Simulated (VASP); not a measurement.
Here is a VASP 6.6.1 calculation.

INCAR

```
PREC = Accurate ; ENCUT = 500
EDIFF = 1E-6 ; ISMEAR = 0
SIGMA = 0.2 ; LREAL = F
LASPH = T ; NELM = 120
ALGO = Normal ; ISIF = 2
LWAVE = F ; LCHARG = F
GGA = PE ; NBANDS = 29
GGA_COMPAT = F
```

File KPOINTS:

```
regular mesh
0
Gamma
  4 4 2
```

Contents of POSCAR:

```
Ba2ZnP2
1.0
    5.1031230057     -0.0000000032      0.0000000000
   -2.5515615001      4.4194341632      0.0000000000
    0.0000000000      0.0000000000      6.9140969393
Ba Zn P
2 1 2
Direct
    0.6666666667      0.3333333333      0.2748522183
    0.3333333333      0.6666666667      0.7251477817
    0.0000000000      0.0000000000      0.0000000000
    0.6666666667      0.3333333333      0.8104126968
    0.3333333333      0.6666666667      0.1895873032
```

Potentials or basis: VASP PAW PBE potentials, release 64 (Ba_sv, Zn, P).

Launch:

```console
$ cat potpaw_PBE.64/Ba_sv/POTCAR potpaw_PBE.64/Zn/POTCAR potpaw_PBE.64/P/POTCAR > POTCAR
$ mpirun -np 1 vasp_std > vasp.out
```

Problem. What does it give for the pressure?

Solution. 1.0 GPa.

Problem. Predict the band gap on the k mesh.

Solution. Zero (bands 21 and 22 overlap by 0.58 eV).

Problem. What does it give for the largest force?

Solution. 0.098 eV/Å.

Stress tensor (GPa, compression positive):
```
1.48 0.00 0.00
0.00 1.48 0.00
0.00 0.00 0.00
```

Caveat: the k points lie up to 0.45 Å⁻¹ apart, too coarse for converged energies and pressures of a metal; spin-orbit coupling is left out, which moves the levels of the heavy elements.

Timing: the PBE single point behind this (5 atoms in its input) took 69 s on one MPI rank of Intel Xeon (Emerald Rapids). The host was shared, so the time is rough.
